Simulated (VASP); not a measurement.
# CoH3 (P6_3/m) in VASP: further runs

Runs on CoH3. Level: PBE. Tasks: single point, relaxation of cell and atoms.

Everything below comes from runs of VASP 6.6.1. Logs are shortened: lines on timing, memory, paths and dates and some standing lists are left out, and cuts for length are marked.

### 1 The cell of the first run

It takes space group P6_3/m (No. 176, hexagonal). The conventional cell has a = 4.341 Å, b = 4.341 Å, c = 2.568 Å, α = 90.00°, β = 90.00°, γ = 120.00°. Within 2.3 Å of Co (site symmetry -6) lie 9 H at 1.70 to 1.73 Å. H (site symmetry m) has 3 Co at 1.70 to 1.73 Å and 8 H at 1.95 to 2.01 Å within 2.3 Å.

### 2 Single point, PBE

Input file INCAR:

```
ALGO = Normal
EDIFF = 1E-7
ENCUT = 520
GGA = PE
ISIF = 2
ISMEAR = 0
LASPH = True
LCHARG = False
LREAL = False
LWAVE = False
NBANDS = 22
NELM = 80
PREC = Accurate
SIGMA = 0.2
```

Input file KPOINTS:

```
k-points
0
Gamma
  8 6 6
```

Input file POSCAR:

```
CoH3
1.0
    0.0000000000      0.0000000000      2.5675231980
    4.3411731060      0.0000000000      0.0000000000
   -2.1705865530      3.7595661920      0.0000000000
Co H
2 6
Direct
    0.2500000000      0.3333333333      0.6666666667
    0.7500000000      0.6666666667      0.3333333333
    0.7500000000      0.6131649196      0.6947538990
    0.7500000000      0.0815889794      0.3868350804
    0.7500000000      0.3052461010      0.9184110206
    0.2500000000      0.3868350804      0.3052461010
    0.2500000000      0.9184110206      0.6131649196
    0.2500000000      0.6947538990      0.0815889794
```

Potentials or basis: VASP PAW PBE potentials, release 64 (Co, H).

Command:

```sh
$ cat potpaw_PBE.64/Co/POTCAR potpaw_PBE.64/H/POTCAR > POTCAR
$ mpirun -np 1 vasp_std > vasp.out
```

OUTCAR:

```text
EDIFF = 1E-7
   ENCUT = 520
   GGA = PE
   ISIF = 2
   ISMEAR = 0
   LASPH = True
   LREAL = False
   NELM = 80
   PREC = Accurate

 ion  position               nearest neighbor table
   1  0.250  0.333  0.667-   7 1.70   8 1.70   6 1.70   5 1.73   5 1.73   4 1.73   4 1.73   3 1.73
                             3 1.73   2 2.82   2 2.82   2 2.82   2 2.82   2 2.82   2 2.82
   2  0.750  0.667  0.333-   4 1.70   5 1.70   3 1.70   8 1.73   8 1.73   7 1.73   7 1.73   6 1.73
                             6 1.73   1 2.82   1 2.82   1 2.82   1 2.82   1 2.82   1 2.82
   3  0.750  0.613  0.695-   2 1.70   1 1.73   1 1.73
   4  0.750  0.082  0.387-   2 1.70   1 1.73   1 1.73
   5  0.750  0.305  0.918-   2 1.70   1 1.73   1 1.73
   6  0.250  0.387  0.305-   1 1.70   2 1.73   2 1.73
   7  0.250  0.918  0.613-   1 1.70   2 1.73   2 1.73
   8  0.250  0.695  0.082-   1 1.70   2 1.73   2 1.73

  LATTYP: Found a hexagonal cell.
 ALAT       =     4.3411731060
 C/A-ratio  =     0.5914353414

  Lattice vectors:

 A1 = (   4.3411731060,   0.0000000000,   0.0000000000)
 A2 = (  -2.1705865530,   3.7595661920,   0.0000000000)
 A3 = (   0.0000000000,   0.0000000000,   2.5675231980)

Analysis of symmetry for initial positions (statically):
=====================================================================
 Subroutine PRICEL returns:
 Original cell was already a primitive cell.

 Routine SETGRP: Setting up the symmetry group for a
 hexagonal supercell.

 Subroutine GETGRP returns: Found 12 space group operations
 (whereof  6 operations were pure point group operations)
 out of a pool of 24 trial point group operations.

The static configuration has the point symmetry S_6 .
 The point group associated with its full space group is C_6h.

Analysis of symmetry for dynamics (positions and initial velocities):
=====================================================================
 Subroutine PRICEL returns:
 Original cell was already a primitive cell.

 Routine SETGRP: Setting up the symmetry group for a
 hexagonal supercell.

 Subroutine GETGRP returns: Found 12 space group operations
 (whereof  6 operations were pure point group operations)
 out of a pool of 24 trial point group operations.

The dynamic configuration has the point symmetry S_6 .
 The point group associated with its full space group is C_6h.

 Subroutine INISYM returns: Found 12 space group operations
 (whereof  6 operations are pure point group operations),
 and found     1 'primitive' translations

----------------------------------------------------------------------------------------

                                     Primitive cell

  volume of cell :      41.9044

  direct lattice vectors                    reciprocal lattice vectors
     0.000000000  0.000000000  2.567523198     0.000000000  0.000000000  0.389480415
     4.341173106  0.000000000  0.000000000     0.230352482  0.132994068  0.000000000
    -2.170586553  3.759566192  0.000000000     0.000000000  0.265988135  0.000000000

  length of vectors
     2.567523198  4.341173106  4.341173106     0.389480415  0.265988135  0.265988135

  position of ions in fractional coordinates (direct lattice)
     0.250000000  0.333333333  0.666666667
     0.750000000  0.666666667  0.333333333
     0.750000000  0.613164920  0.694753899
     0.750000000  0.081588979  0.386835080
     0.750000000  0.305246101  0.918411021
     0.250000000  0.386835080  0.305246101
     0.250000000  0.918411021  0.613164920
     0.250000000  0.694753899  0.081588979

  ion indices of the primitive-cell ions
   primitive index   ion index
                 1           1
                 2           2
                 3           3
                 4           4
                 5           5
                 6           6
                 7           7
                 8           8

----------------------------------------------------------------------------------------

 KPOINTS: k-points

Automatic generation of k-mesh.
 Grid dimensions read from file:
 generate k-points for:    8    6    6

 Generating k-lattice:

  Cartesian coordinates                     Fractional coordinates (reciprocal lattice)
     0.000000000  0.000000000  0.048685052     0.125000000  0.000000000  0.000000000
     0.038392080  0.022165678  0.000000000     0.000000000  0.166666667 -0.000000000
     0.000000000  0.044331356  0.000000000     0.000000000  0.000000000  0.166666667

  Length of vectors
     0.048685052  0.044331356  0.044331356

  Shift w.r.t. Gamma in fractional coordinates (k-lattice)
     0.000000000  0.000000000  0.000000000

 Subroutine IBZKPT returns following result:
 ===========================================

 Found     40 irreducible k-points:

 Following reciprocal coordinates:
            Coordinates               Weight
  0.000000  0.000000  0.000000      1.000000
  0.125000  0.000000  0.000000      2.000000
  0.250000  0.000000  0.000000      2.000000
  0.375000  0.000000  0.000000      2.000000
  0.500000  0.000000  0.000000      1.000000
  0.000000  0.166667  0.000000      6.000000
[... 16 lines left out ...]
  0.250000  0.166667  0.166667     12.000000
  0.375000  0.166667  0.166667     12.000000
 [... further k-points ...]
   k-points           NKPTS =     40   k-points in BZ     NKDIM =     40   number of bands    NBANDS=     22
   number of dos      NEDOS =    301   number of ions     NIONS =      8
   total plane-waves  NPLWV =  20480
   dimension x,y,z NGX =    20 NGY =   32 NGZ =   32
   dimension x,y,z NGXF=    40 NGYF=   64 NGZF=   64
   ions per type =               2   6
   NGX,Y,Z   is equivalent  to a cutoff of  12.95, 12.25, 12.25 a.u.
   NGXF,Y,Z  is equivalent  to a cutoff of  25.90, 24.51, 24.51 a.u.
 SYSTEM =  unknown system
   PREC   = accura    normal or accurate (medium, high low for compatibility)
   ISTART =      0    job   : 0-new  1-cont  2-samecut
   ICHARG =      2    charge: 1-file 2-atom 10-const
   ISPIN  =      1    spin polarized calculation?
   LNONCOLLINEAR =      F non collinear calculations
   LSORBIT =      F    spin-orbit coupling
   LASPH  =      T    aspherical Exc in radial PAW
   ENCUT  =  520.0 eV  38.22 Ry    6.18 a.u.   4.77  8.07  8.07*2*pi/ulx,y,z
   NELM   =     80;   NELMIN=  2; NELMDL= -5     # of ELM steps
   EDIFF  = 0.1E-06   stopping-criterion for ELM
   LREAL  =      F    real-space projection
   EDIFFG = 0.1E-05   stopping-criterion for IOM
   NSW    =      0    number of steps for IOM
   IBRION =     -1    ionic relax: 0-MD 1-quasi-New 2-CG
   NFREE  =      0    steps in history (QN), initial steepest desc. (CG)
   ISIF   =      2    stress and relaxation
   ISYM   =      2    0-nonsym 1-usesym 2-fastsym
   POTIM  = 0.5000    time-step for ionic-motion
   TEBEG  =    0.0;   TEEND  =   0.0 temperature during run
   PSTRESS=    0.0 pullay stress
   NELECT =      24.0000    total number of electrons
   NUPDOWN=      -1.0000    fix difference up-down
   EMIN   =  10.00;   EMAX   =-10.00  energy-range for DOS
   EFERMI =   0.00;   METHOD = LEGACY
   ISMEAR =     0;   SIGMA  =   0.20  broadening in eV -4-tet -1-fermi 0-gaus
   EFERMI_NEDOS =   21; number of points for ismear=-14 and -15
   IALGO  =     38    algorithm
   IMIX   =      4    mixing-type and parameters
     AMIX     =   0.40;   BMIX     =  1.00
     AMIX_MAG =   1.60;   BMIX_MAG =  1.00
  volume/ion in A,a.u.               =       5.24        35.35
  Fermi-wavevector in a.u.,A,eV,Ry     =   1.359541  2.569159 25.148336  1.848351
  Thomas-Fermi vector in A             =   2.486280
   LORBIT       =      0    0 simple, 1 ext, 2 COOP (PROOUT), +10 PAW based schemes
   GGA     = PE    functional components
   LHFCALC =     F    Hartree Fock is set to
   AEXX    =    0.0000 exact exchange contribution
   IVDW    =     0    specifies the selected vdW correction
   LEPSILON=     F    determine dielectric tensor
   LRPA    =     F    only Hartree local field effects (RPA)
 non-spin polarized calculation
 Gauss-broadening in eV      SIGMA  =   0.20
  energy-cutoff  :      520.00
  volume of cell :       41.90
 maximum number of plane-waves:      1142
   NGX =  9   NGY = 17   NGZ = 17

 number of electron      24.0000012 magnetization

 Free energy of the ion-electron system (eV)
  ---------------------------------------------------
  ext. energy  EPLUGINS =         0.00000000
  ---------------------------------------------------
  free energy    TOTEN  =       -33.30010281 eV

  energy without entropy =      -33.25260115  energy(sigma->0) =      -33.27635198

 E-fermi :   5.8157     XC(G=0): -11.5873

 val. band max:        5.8107754694   @ k =   0.2500   0.1667   0.1667
 cond. band min:       5.8792880475   @ k =   0.0000   0.0000   0.0000
 fundamental gap:      0.0685125781
 Fermi energy:         5.8156794598

 k-point     1 :       0.0000    0.0000    0.0000
  band No.  band energies     occupation
      1      -6.5513      2.00000
      2       0.3865      2.00000
      3       0.7050      2.00000
      4       0.7050      2.00000
      5       0.7922      2.00000
      6       0.7922      2.00000
[... 14 lines left out ...]
     21      21.7628      0.00000
     22      22.7512      0.00000

 k-point     2 :       0.1250    0.0000    0.0000
  band No.  band energies     occupation
      1      -6.1931      2.00000
      2       0.5591      2.00000
      3       0.6486      2.00000
      4       0.6486      2.00000
      5       0.8171      2.00000
      6       0.8171      2.00000
[... 14 lines left out ...]
     21      20.6382      0.00000
     22      20.9978      0.00000
[... 523 lines left out ...]
     21      18.8904      0.00000
     22      19.9247      0.00000

 k-point    24 :       0.3750    0.1667    0.1667
  band No.  band energies     occupation
      1      -2.8749      2.00000
      2      -0.2281      2.00000
      3       0.0445      2.00000
      4       0.4525      2.00000
      5       0.9114      2.00000
      6       1.0124      2.00000
[... 14 lines left out ...]
     21      17.5739      0.00000
     22      18.4270      0.00000

 [... further k-points ...]

------------------------ aborting loop because EDIFF is reached ----------------------------------------

  FORCE on cell =-STRESS in cart. coord.  units (eV):
  Direction    XX          YY          ZZ          XY          YZ          ZX
  --------------------------------------------------------------------------------------
  -------------------------------------------------------------------------------------
  Total       -0.0458382     -0.0458382     -0.0351266     -0.0000007      0.0000000      0.0000000
  in kB       -1.7525832     -1.7525832     -1.3430366     -0.0000260      0.0000000      0.0000000
  external PRESSURE =      -1.6160677 kB  Pullay stress =       0.0000000 kB

 VOLUME and BASIS-vectors are now :
 -----------------------------------------------------------------------------
  energy-cutoff  :      520.00
  volume of cell :       41.90
      direct lattice vectors                 reciprocal lattice vectors
     0.000000000  0.000000000  2.567523198     0.000000000  0.000000000  0.389480415
     4.341173106  0.000000000  0.000000000     0.230352482  0.132994068  0.000000000
    -2.170586553  3.759566192  0.000000000     0.000000000  0.265988135  0.000000000

 POSITION                                       TOTAL-FORCE (eV/Angst)
 -----------------------------------------------------------------------------------
     -0.00000      2.50638      0.64188         0.000000      0.000000      0.000000
      2.17059      1.25319      1.92564        -0.000000      0.000000      0.000000
      1.15383      2.61197      1.92564         0.000477      0.004830      0.000000
     -0.48547      1.45433      1.92564         0.003944     -0.002828      0.000000
     -0.66836      3.45283      1.92564        -0.004422     -0.002002     -0.000000
      1.01675      1.14759      0.64188        -0.000477     -0.004830      0.000000
      2.65605      2.30523      0.64188        -0.003944      0.002828      0.000000
      2.83895      0.30674      0.64188         0.004422      0.002002      0.000000
 -----------------------------------------------------------------------------------
    total drift:                                0.000000      0.000000     -0.000000

  FREE ENERGIE OF THE ION-ELECTRON SYSTEM (eV)
  ---------------------------------------------------
  free  energy   TOTEN  =       -33.3001028125 eV

  energy  without entropy=      -33.2526011475  energy(sigma->0) =      -33.27635198
```

Run time: 56 s. Hardware: 1 thread of AMD EPYC 7R43 (Zen 3), shared host; peak memory 0.14 GiB.

What came out:

- Free energy: -33.3001 eV
- Pressure: -0.2 GPa
- Largest force: 0.005 eV/Å
- Band gap on the k mesh: zero (bands 12 and 13 overlap by 1.97 eV)

Forces in eV/Å, atoms in the order of the input:
```
Co   0.000  0.000  0.000
Co   0.000  0.000  0.000
H    0.000  0.005  0.000
H    0.004 -0.003  0.000
H   -0.004 -0.002  0.000
H    0.000 -0.005  0.000
H   -0.004  0.003  0.000
H    0.004  0.002  0.000
```

Caveat: the run has no spin polarisation. Spin polarisation is off, so any magnetic state and its effect on volume and gap are missing.

### 3 Single point, PBE

Input file INCAR:

```
ALGO = Normal
EDIFF = 1E-7
ENCUT = 520
GGA = PE
ISIF = 2
ISMEAR = 0
LASPH = True
LCHARG = True
LELF = True
LREAL = False
LVHAR = True
LWAVE = False
NBANDS = 22
NELM = 100
PREC = Accurate
SIGMA = 0.1
```

Input file KPOINTS:

```
k-points
0
Gamma
  12 12 12
```

Input file POSCAR:

```
CoH3
1.0
    4.3411731060      0.0000000000      0.0000000000
   -2.1705865530      3.7595661920      0.0000000000
    0.0000000000      0.0000000000      2.5675231980
Co H
2 6
Direct
    0.3333333333      0.6666666667      0.2500000000
    0.6666666667      0.3333333333      0.7500000000
    0.6131649196      0.6947538990      0.7500000000
    0.0815889794      0.3868350804      0.7500000000
    0.3052461010      0.9184110206      0.7500000000
    0.3868350804      0.3052461010      0.2500000000
    0.9184110206      0.6131649196      0.2500000000
    0.6947538990      0.0815889794      0.2500000000
```

Potentials or basis: VASP PAW PBE potentials, release 64 (Co, H).

Command:

```sh
$ cat potpaw_PBE.64/Co/POTCAR potpaw_PBE.64/H/POTCAR > POTCAR
$ mpirun -np 1 vasp_std > vasp.out
```

Run time: 2.5 min. Hardware: 1 thread of Intel Xeon Platinum 8259CL at 2.50GHz (Skylake/Cascade Lake), shared host; peak memory 0.26 GiB.

The run converged. Its results:

| Item | Value |
| --- | --- |
| Free energy | -33.2813 eV |
| Pressure | -0.2 GPa |
| Largest force | 0.006 eV/Å |
| Band gap on the k mesh | zero (bands 12 and 13 overlap by 2.02 eV) |

Forces in eV/Å, atoms in the order of the input:
```
Co   0.000  0.000  0.000
Co   0.000  0.000  0.000
H   -0.003  0.005  0.000
H    0.006  0.000  0.000
H   -0.003 -0.005  0.000
H    0.003 -0.005  0.000
H   -0.006  0.000  0.000
H    0.003  0.005  0.000
```

Levels at points of the mesh, in eV from the Fermi level:
```csv
k point,band 10,band 11,band 12,band 13,band 14,band 15
"(0.00, 0.00, 0.00)",-0.51,-0.51,0.07,0.07,2.43,2.43
"(0.50, 0.00, 0.00)",-1.08,-0.67,-0.55,-0.42,2.49,4.03
"(0.00, 0.00, 0.50)",-0.73,0.33,0.33,3.31,3.31,3.31
"(0.50, 0.00, 0.50)",-1.15,-0.23,-0.23,2.38,2.38,3.09
```

Caveat: the run has no spin polarisation. Spin polarisation is off, so any magnetic state and its effect on volume and gap are missing.

[end of part 1 of 2]
